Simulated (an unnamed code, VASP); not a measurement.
## Mg: VASP beside the unnamed code

```
CELL_PARAMETERS angstrom
3.14649 0.00000 0.00000
-1.57325 2.72494 0.00000
0.00000 0.00000 5.04925
ATOMIC_POSITIONS crystal
Mg 0.33333 0.66667 0.25000
Mg 0.66667 0.33333 0.75000
```

Alike in both runs: functional LDA; k mesh 12 × 12 × 8; occupations fermi-dirac, width 0.15 eV; no spin polarisation.

The unnamed code relaxed the structure, and its values are those at the end. VASP's run is a single point on that final structure, the one shown.

|  | VASP | unnamed code |
| --- | --- | --- |
| version | VASP 6.6.1 | unnamed code |
| potentials or method | VASP PAW LDA potentials, release 64 (Mg) | scalar-relativistic, plane waves, PAW |
| plane-wave cutoff (eV) | 520 | 600 |
| valence electrons in the cell | 4 | 20 |

The unnamed code gave:

* gap on the k mesh at the Fermi level (eV): none
* pressure (GPa): 0.0

Task: What did VASP give for the same quantities?

Result: gap on the k mesh at the Fermi level (eV): none; pressure (GPa): -0.3.

The unnamed code warns that its potentials were made for another functional, while VASP's fit it. LDA's correlation is that of Perdew and Zunger in VASP and of Perdew and Wang (1992) in the unnamed code. A gap of «none» marks a metal or a gap that the smearing closes. VASP's potentials hold 4 valence electrons a cell and the unnamed code's 20, so a difference there can come from the potentials and not from the codes.

Time and hardware:

- unnamed code: 1.6 s of wall time on 4 threads of an AMD EPYC 9R45 (Zen 5), started by `dft run input.yaml --threads 4 --pin off --max-ram 10240MiB --backend cpu --events-out ev --progress --plain --runs-dir out`.

Each time is that of a single run on a shared host, so it is rough. The unnamed code's time covers its whole relaxation, of 4 steps. The unnamed code was a development build.
